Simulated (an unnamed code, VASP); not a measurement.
# Two plane-wave programs on AlO2

```
Al O
1.0
     1.48816   -5.40283    0.00000
     1.48816    5.40283    0.00000
     0.00000    0.00000    3.64661
Al O
2 4
Direct
  0.66813 0.33187 0.75000
  0.33187 0.66813 0.25000
  0.06107 0.93893 0.75000
  0.93893 0.06107 0.25000
  0.29418 0.70582 0.75000
  0.70582 0.29418 0.25000
```

Alike in both runs: functional LDA; k mesh 9 × 9 × 7; occupations fermi-dirac, width 0.05 eV; no spin polarisation.

|  | VASP | unnamed code |
| --- | --- | --- |
| version | VASP 6.6.1 | unnamed code |
| potentials or method | VASP PAW LDA potentials, release 64 (Al, O) | unnamed-code PAW |
| plane-wave cutoff (eV) | 520 | 420 |
| valence electrons in the cell | 30 | 30 |
| task | single point | band structure |

```csv
,VASP,unnamed code,unnamed code less VASP
gap on the k mesh at the Fermi level (eV),none,none,-
pressure (GPa),-11.2,-11.7,-0.49
"traceless stress, the component that is largest in VASP (GPa)",-0.58,-0.37,+0.214
rms of the force components (eV/Å),0.184,0.172,-0.0124
```

LDA's correlation is that of Perdew and Zunger in VASP and of Perdew and Wang (1992) in the unnamed code. Atom by atom the forces differ by 0.014 eV/Å (rms over components). A gap of «none» marks a metal or a gap that the smearing closes.

Noted on the unnamed code's run: Pulay correction over one GPa.

Time and hardware:

|  | VASP | unnamed code |
| --- | --- | --- |
| wall time | not given | 9.3 s |
| run on | 1 core | 2 threads |
| processor | Intel Xeon Platinum 8124M (Skylake/Cascade Lake) | AMD EPYC 7R43 (Zen 3) |
| launch command | `mpirun -np 1 vasp_std > vasp.out` | `dft run input.yaml --threads 2 --pin off --max-ram 5632MiB --backend cpu --events-out ev --progress --plain --runs-dir out` |

Each time is that of a single run on a shared host, so it is rough. A time includes anything else that the run computed. The unnamed code was a development build.
